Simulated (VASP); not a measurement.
# K2BRu2 (P4mm) in VASP: notebook, part 2 of 2

VASP 6.6.1. The steps go on from the part before.

## (3) Single point, PBE

This run uses another cell than the first one, of 21.12 Å³/atom.

The input, INCAR:

```
PREC = Accurate
ENCUT = 520
EDIFF = 1E-6
ISMEAR = 0
SIGMA = 0.1
LREAL = F
LASPH = T
NELM = 60
ALGO = Fast
ISIF = 2
LWAVE = F
LCHARG = F
GGA = PE
NBANDS = 32
```

The input, KPOINTS:

```
regular mesh
0
Gamma
  4 4 4
```

The input, POSCAR:

```
K2BRu2
1.0
    4.2043230700      0.0000000000      0.0000000000
    0.0000000000      4.2043230700      0.0000000000
    0.0000000000      0.0000000000      5.9745129500
K B Ru
2 1 2
Direct
    0.5000000000      0.0000000000      0.0125799200
    0.0000000000      0.5000000000      0.0125799200
    0.0000000000      0.0000000000      0.9269363500
    0.5000000000      0.0000000000      0.4663250600
    0.0000000000      0.5000000000      0.4663250600
```

Potentials or basis: VASP PAW PBE potentials, release 64 (K_sv, B, Ru_pv).

Command:

```console
$ cat potpaw_PBE.64/K_sv/POTCAR potpaw_PBE.64/B/POTCAR potpaw_PBE.64/Ru_pv/POTCAR > POTCAR
$ mpirun -np 1 vasp_std > vasp.out
```

Wall time 70 s (1 thread of AMD EPYC 7R13 (Zen 3), shared host); peak memory 0.21 GiB.

The run converged. Its results:

* Free energy: -11.9443 eV
* Pressure: 5.6 GPa
* Largest force: 3.499 eV/Å
* Band gap on the k mesh: zero (an odd number of electrons rules out a gap without spin polarisation)

Forces on the atoms (eV/Å):
```
K    0.000  0.000  0.110
K    0.000  0.000  0.110
B    0.000  0.000 -3.499
Ru   0.000  0.000  1.639
Ru   0.000  0.000  1.639
```

Stress tensor (GPa, compression positive):
```
7.14 0.00 0.00
0.00 7.14 0.00
0.00 0.00 2.55
```

Levels at points of the mesh, in eV from the Fermi level:
```csv
k point,band 22,band 23,band 24,band 25,band 26,band 27
"(0.00, 0.00, 0.00)",-0.32,0.06,0.15,0.15,0.80,1.68
"(0.50, 0.00, 0.00)",-0.96,-0.81,-0.78,-0.66,-0.24,0.07
"(0.50, 0.50, 0.00)",-0.33,-0.33,-0.08,-0.08,0.35,0.36
"(0.00, 0.00, 0.50)",-0.06,0.16,0.21,0.21,0.80,1.55
"(0.50, 0.00, 0.50)",-0.59,-0.57,-0.49,-0.42,-0.18,-0.11
"(0.50, 0.50, 0.50)",-0.29,-0.29,-0.18,-0.06,-0.06,0.39
```

Caveat: the k points lie up to 0.37 Å⁻¹ apart, too coarse for converged energies and pressures of a metal; forces of over 1 eV/Å act on the atoms, so gaps and moduli don't describe the material at rest.

## (4) Relaxation of cell and atoms, PBE

This run uses another cell than the first one, of 21.12 Å³/atom.

The input, INCAR:

```
SYSTEM = K2BRu2
PREC     = Accurate       ! precision mode
ENCUT    = 600            ! plane-wave cutoff, eV
EDIFF    = 1E-7           ! SCF threshold, eV
ISMEAR   = 0              ! smearing method
SIGMA    = 0.1            ! smearing width, eV
LREAL    = .FALSE.        ! projectors in reciprocal space
LASPH    = .TRUE.         ! aspherical terms in the spheres
NELM     = 80             ! most SCF steps
ALGO     = Normal         ! electronic algorithm
ISIF     = 3              ! what is computed and relaxed
LWAVE    = .FALSE.        ! write WAVECAR
LCHARG   = .FALSE.        ! write CHGCAR
GGA      = PE             ! functional
IBRION   = 2              ! ionic algorithm
NSW      = 90             ! ionic steps
EDIFFG   = -0.04          ! ionic threshold
```

The input, KPOINTS:

```
Automatic mesh
0
G
  4 4 4
  0 0 0
```

POSCAR is that of step 3.

Command:

```console
$ cat potpaw_PBE.64/K_sv/POTCAR potpaw_PBE.64/B/POTCAR potpaw_PBE.64/Ru_pv/POTCAR > POTCAR
$ mpirun -np 1 vasp_std > vasp.out
```

Run time: 19 min. Hardware: 1 thread of AMD EPYC 7R13 (Zen 3), shared host; peak memory 0.26 GiB.

It converged, with:

| Quantity | Value |
| --- | --- |
| Free energy | -22.5857 eV |
| Relaxed volume | 20.33 Å³/atom |
| Relaxed cell | a = 4.090 Å, b = 4.090 Å, c = 6.077 Å, α = 90.00°, β = 90.00°, γ = 90.00° |
| Space group after relaxing (to 0.1 Å) | P4mm (No. 99) |
| Energy gained by relaxing | 2128.3 meV/atom |
| Ionic steps | 24 |
| Pressure after relaxing | -0.1 GPa |
| Largest force after relaxing | 0.016 eV/Å |
| Band gap on the k mesh | zero (an odd number of electrons rules out a gap without spin polarisation) |

Forces on the atoms (eV/Å):
```
K    0.000  0.000  0.016
K    0.000  0.000  0.016
B    0.000  0.000 -0.013
Ru   0.000  0.000 -0.010
Ru   0.000  0.000 -0.010
```

Step by step:
| step | energy change (eV) | largest force (eV/Å) | pressure (GPa) | volume (Å³) |
| --- | --- | --- | --- | --- |
| 1 | 0.0000 | 3.4979 | 5.59 | 105.61 |
| 2 | -1.2238 | 4.8310 | 0.18 | 117.23 |
| 3 | -3.0118 | 3.5047 | -7.39 | 156.77 |
| 4 | -3.6672 | 3.3262 | -8.14 | 156.75 |
| 5 | -5.4941 | 3.1921 | -9.79 | 156.71 |
| 6 | -6.3234 | 1.7980 | -9.09 | 156.62 |
| 7 | -6.6611 | 1.0979 | -9.50 | 156.65 |
| 8 | -9.0615 | 1.4131 | -7.35 | 128.71 |
| 9 | -9.7743 | 1.4180 | -2.76 | 114.36 |
| 10 | -8.6544 | 2.7265 | 21.93 | 88.17 |
| 11 | -9.8664 | 1.4588 | 0.29 | 108.75 |
| 12 | -9.8680 | 1.4659 | 0.98 | 107.69 |
| 13 | -10.1109 | 0.9889 | 0.14 | 107.79 |
| 14 | -10.3224 | 0.7856 | -0.76 | 108.00 |
| 15 | -10.5379 | 0.4748 | -1.51 | 106.70 |
| 16 | -10.5892 | 0.2658 | -1.79 | 105.80 |
| 17 | -10.5897 | 0.2431 | -1.81 | 105.70 |
| 18 | -10.6118 | 0.3459 | 0.37 | 102.10 |
| 19 | -10.6119 | 0.3410 | 0.27 | 102.26 |
| 20 | -10.6235 | 0.3070 | 0.28 | 101.99 |
| 21 | -10.6389 | 0.1015 | 0.27 | 101.26 |
| 22 | -10.6402 | 0.0619 | -0.32 | 101.93 |
| 23 | -10.6403 | 0.0648 | -0.21 | 101.80 |
| 24 | -10.6415 | 0.0162 | -0.09 | 101.65 |

Final structure:
```yaml
crystal:
  lattice:
    - [4.09000, 0.00000, 0.00000]
    - [0.00000, 4.09000, 0.00000]
    - [0.00000, 0.00000, 6.07676]
  atoms:
    - { symbol: K, position: [0.50000, 0.00000, 0.09243] }
    - { symbol: K, position: [0.00000, 0.50000, 0.09243] }
    - { symbol: B, position: [0.00000, 0.00000, 0.51104] }
    - { symbol: Ru, position: [0.50000, 0.00000, 0.59443] }
    - { symbol: Ru, position: [0.00000, 0.50000, 0.59443] }
```

Levels at points of the mesh, in eV from the Fermi level:
| k point | band 21 | band 22 | band 23 | band 24 | band 25 | band 26 | band 27 | band 28 |
| --- | --- | --- | --- | --- | --- | --- | --- | --- |
| (0.00, 0.00, 0.00) | -0.88 | -0.50 | -0.09 | -0.09 | 0.40 | 0.56 | 0.85 | 1.81 |
| (0.50, 0.00, 0.00) | -1.40 | -1.36 | -1.16 | -1.16 | -0.69 | 0.00 | 1.89 | 2.71 |
| (0.50, 0.50, 0.00) | -1.19 | -1.11 | -1.11 | 0.11 | 0.51 | 1.06 | 2.07 | 2.85 |
| (0.00, 0.00, 0.50) | -1.33 | -0.07 | -0.06 | -0.06 | 0.14 | 0.58 | 1.40 | 1.40 |
| (0.50, 0.00, 0.50) | -1.37 | -1.11 | -0.85 | -0.67 | -0.61 | 0.01 | 1.40 | 2.04 |
| (0.50, 0.50, 0.50) | -1.11 | -0.50 | -0.50 | 0.13 | 0.14 | 0.53 | 1.54 | 2.11 |

Caveat: the k points lie up to 0.38 Å⁻¹ apart in the final cell, too coarse for converged energies and pressures of a metal.

## (5) Single point, PBE, collinear spin, ferromagnetic start

The input, INCAR:

```
PREC = Accurate
ENCUT = 520
EDIFF = 1E-6
ISMEAR = 0
SIGMA = 0.1
LREAL = F
LASPH = T
NELM = 150
ALGO = Fast
ISIF = 2
LWAVE = F
LCHARG = F
ISPIN = 2
MAGMOM = 0 0 0 1 1
LORBIT = 11
LMAXMIX = 4
GGA = PE
NBANDS = 36
```

The input, KPOINTS:

```
Automatic mesh
0
Gamma
  4 4 4
```

The input, POSCAR:

```
K2BRu2
1.0
    4.0851977713      0.0000000000      0.0000000000
    0.0000000000      4.0851977713      0.0000000000
    0.0000000000      0.0000000000      6.0699541739
K B Ru
2 1 2
Direct
    0.5000000000      0.0000000000      0.0608889248
    0.0000000000      0.5000000000      0.0608889248
    0.0000000000      0.0000000000      0.6437173331
    0.5000000000      0.0000000000      0.5596255637
    0.0000000000      0.5000000000      0.5596255637
```

Command:

```console
$ cat potpaw_PBE.64/K_sv/POTCAR potpaw_PBE.64/B/POTCAR potpaw_PBE.64/Ru_pv/POTCAR > POTCAR
$ mpirun -np 1 vasp_std > vasp.out
```

Run time: 2 min. Hardware: 1 thread of AMD EPYC 7R13 (Zen 3), shared host; peak memory 0.26 GiB.

It converged, with:

```yaml
Free_energy: -22.6165 eV
Pressure: 0.7 GPa
Largest_force: 0.031 eV/Å
Net_moment: 1.76 μB per cell
Site_moments: K -0.01; B -0.03; Ru +0.88 μB
Valence_electrons_inside_the_program's_atomic_spheres: K 7.65; B 1.81; Ru 12.55
```

Forces in eV/Å, atoms in the order of the input:
```
K    0.000  0.000 -0.001
K    0.000  0.000 -0.001
B    0.000  0.000 -0.031
Ru   0.000  0.000  0.016
Ru   0.000  0.000  0.016
```

Stress tensor (GPa, compression positive):
```
 1.19  0.00  0.00
 0.00  1.19  0.00
 0.00  0.00 -0.13
```

Levels at points of the mesh, in eV from the Fermi level:
Spin up:
```tsv
k point	band 23	band 24	band 25	band 26	band 27	band 28
(0.00, 0.00, 0.00)	-0.47	-0.47	0.18	0.41	0.84	1.62
(0.50, 0.00, 0.00)	-1.43	-1.39	-1.09	-0.36	1.80	2.73
(0.50, 0.50, 0.00)	-1.34	-0.20	0.07	0.97	1.99	2.67
(0.00, 0.00, 0.50)	-0.44	-0.26	0.16	0.20	1.31	1.31
(0.50, 0.00, 0.50)	-1.02	-1.01	-0.86	-0.35	1.28	1.97
(0.50, 0.50, 0.50)	-0.68	-0.17	0.09	0.09	1.53	2.07
```
Spin down:
```tsv
k point	band 20	band 21	band 22	band 23	band 24	band 25	band 26	band 27
(0.00, 0.00, 0.00)	-2.32	-0.86	-0.29	0.30	0.30	0.38	0.86	0.86
(0.50, 0.00, 0.00)	-1.27	-1.15	-1.11	-0.95	-0.88	-0.29	0.27	1.99
(0.50, 0.50, 0.00)	-1.02	-1.02	-0.85	-0.85	0.47	0.99	1.05	2.15
(0.00, 0.00, 0.50)	-2.20	-1.20	0.09	0.17	0.34	0.34	0.89	1.53
(0.50, 0.00, 0.50)	-1.16	-1.15	-0.82	-0.66	-0.47	-0.18	0.27	1.54
(0.50, 0.50, 0.50)	-0.85	-0.85	-0.29	-0.29	0.12	0.50	1.02	1.53
```

Caveat: the k points lie up to 0.38 Å⁻¹ apart.

## (6) The runs side by side

```csv
task,spin,cell,cutoff (eV),gap on the mesh (eV),pressure (GPa),largest force (eV/Å)
single point,off,"a = 4.085, b = 4.085, c = 6.070 Å, 5 atoms, atomic positions A",520,none,0.1,0.01
single point,off,"a = 4.204, b = 4.204, c = 5.975 Å, 5 atoms, atomic positions B",520,none,5.6,3.50
relaxation of cell and atoms,off,"relaxed from a = 4.204, b = 4.204, c = 5.975 Å, 5 atoms, atomic positions B",600,none,-0.1,0.02
single point,"collinear, ferromagnetic start","a = 4.085, b = 4.085, c = 6.070 Å, 5 atoms, atomic positions A",520,none,0.7,0.03
```

Alike in all rows: level PBE; potentials or basis VASP PAW PBE potentials, release 64 (K_sv, B, Ru_pv); k mesh 4 × 4 × 4; smearing gaussian 0.1 eV.

Caveats: all runs use coarse meshes; forces of over 1 eV/Å act on the atoms, so gaps and moduli don't describe the material at rest (at least some runs).

Total energies depend on the potentials used, so only differences within one code and one set of settings carry meaning.
